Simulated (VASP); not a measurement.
RuF2:

```
CELL_PARAMETERS angstrom
3.19840 0.00000 0.00000
-1.59920 2.76990 0.00000
0.00000 0.00000 4.18844
ATOMIC_POSITIONS crystal
Ru 0.00000 0.00000 0.00000
F 0.33333 0.66667 0.22640
F 0.66667 0.33333 0.77360
```

```yaml
Program: VASP 6.6.1
Task: relaxation of shape and atoms at fixed volume
Functional: PBEsol
Potentials_or_basis: VASP PAW PBE potentials, release 64 (Ru_pv, F)
Cutoff: 600 eV
k_mesh: 12 × 12 × 8
Occupations: gaussian, width 0.05 eV
Spin: no spin polarisation
```

At the start: pressure 3.4 GPa; volume 12.37 Å³/atom.

Question: How do energy, volume and symmetry change on relaxing?

Answer: Over 6 steps the energy falls by 3.3 meV/atom; space group P-3m1 (No. 164, to 0.1 Å) before and after.

The path:
| step | energy change (eV) | largest force (eV/Å) | pressure (GPa) | volume (Å³) |
| --- | --- | --- | --- | --- |
| 1 | 0.0000 | 0.2295 | 3.45 | 37.11 |
| 2 | -0.0068 | 0.1066 | 1.89 | 37.11 |
| 3 | -0.0095 | 0.0357 | 0.10 | 37.11 |
| 4 | -0.0095 | 0.0303 | 0.16 | 37.11 |
| 5 | -0.0097 | 0.0227 | 0.14 | 37.11 |
| 6 | -0.0100 | 0.0012 | 0.06 | 37.11 |

Final structure:
```
CELL_PARAMETERS angstrom
3.23044 0.00000 0.00000
-1.61522 2.79764 0.00000
0.00000 0.00000 4.10578
ATOMIC_POSITIONS crystal
Ru 0.00000 0.00000 0.00000
F 0.33333 0.66667 0.23069
F 0.66667 0.33333 0.76931
```

Caveat: the PAW data sets were made with another functional, which shifts forces and pressure a little.

Run time: the PBEsol cell relaxation behind this (3 atoms in its input) took 2.1 min (wall time) on one MPI rank of Intel Xeon 6975P-C (Granite Rapids). Launch command: `mpirun -np 1 vasp_std > vasp.out`. The host was shared, so the time is rough.
